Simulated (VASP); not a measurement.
Input of a VASP 6.6.1 run:

Contents of INCAR:

```
PREC = Accurate
ENCUT = 550
EDIFF = 1E-8
ISMEAR = 0
SIGMA = 0.01
LREAL = False
LASPH = True
NELM = 120
ALGO = Normal
ISIF = 3
LWAVE = False
LCHARG = False
METAGGA = R2SCAN
LMIXTAU = True
NBANDS = 11
IBRION = 6
NFREE = 2
POTIM = 0.015
NSW = 1
GGA_COMPAT = False
```

File KPOINTS:

```
Automatic mesh
0
Gamma
  8 8 8
```

POSCAR

```
AlAs
1.0
    0.0000000000      2.7658480373      2.7658480373
    2.7658480373      0.0000000000      2.7658480373
    2.7658480373      2.7658480373      0.0000000000
Al As
1 1
Direct
    0.0000000000      0.0000000000      0.0000000000
    0.7500000000      0.7500000000      0.7500000000
```

Potentials or basis: VASP PAW PBE potentials, release 64 (Al, As).

The run is started by

```bash
$ cat potpaw_PBE.64/Al/POTCAR potpaw_PBE.64/As/POTCAR > POTCAR
$ mpirun -np 1 vasp_std > vasp.out
```

**Question.** Predict the elastic constants C11, C12, C44.

**Answer.** 144, 85, 62 GPa.

**Question.** Estimate the Voigt bulk modulus.

**Answer.** 104 GPa.

**Question.** Predict the highest phonon frequency at Γ, LO-TO splitting left out.

**Answer.** 393 cm⁻¹.

Elastic tensor in Voigt notation (GPa, in the Cartesian axes of the cell as first typed):
```
144  85  85   0   0   0
 85 144  85   0   0   0
 85  85 144   0   0   0
  0   0   0  62   0   0
  0   0   0   0  62   0
  0   0   0   0   0  62
```

Pressure term: the cell is under a pressure of 7.0 GPa, the mean of the first three numbers on OUTCAR's first "in kB" line. With IBRION = 6, VASP's tables follow a convention in which the nine constants of the upper-left block (C11, C12, …, C33) lack the cell's pressure, while stability, moduli and sound speeds follow from the slopes of stress against strain, which include it. So 7.0 GPa was added to those nine, and the others, such as C44, are unchanged. That makes C11 144 GPa in place of 137, and the Voigt bulk modulus 104 GPa in place of 97.

Caveat: the cell is under stress, which shifts elastic constants; the PAW data sets were made with another functional, which shifts forces and pressure a little.

Timing: the r2SCAN elastic-constant run behind this (2 atoms in its input) took 29 min of wall time on one MPI rank of AMD EPYC 9R45 (Zen 5). The host was shared with other jobs, which can slow a run.
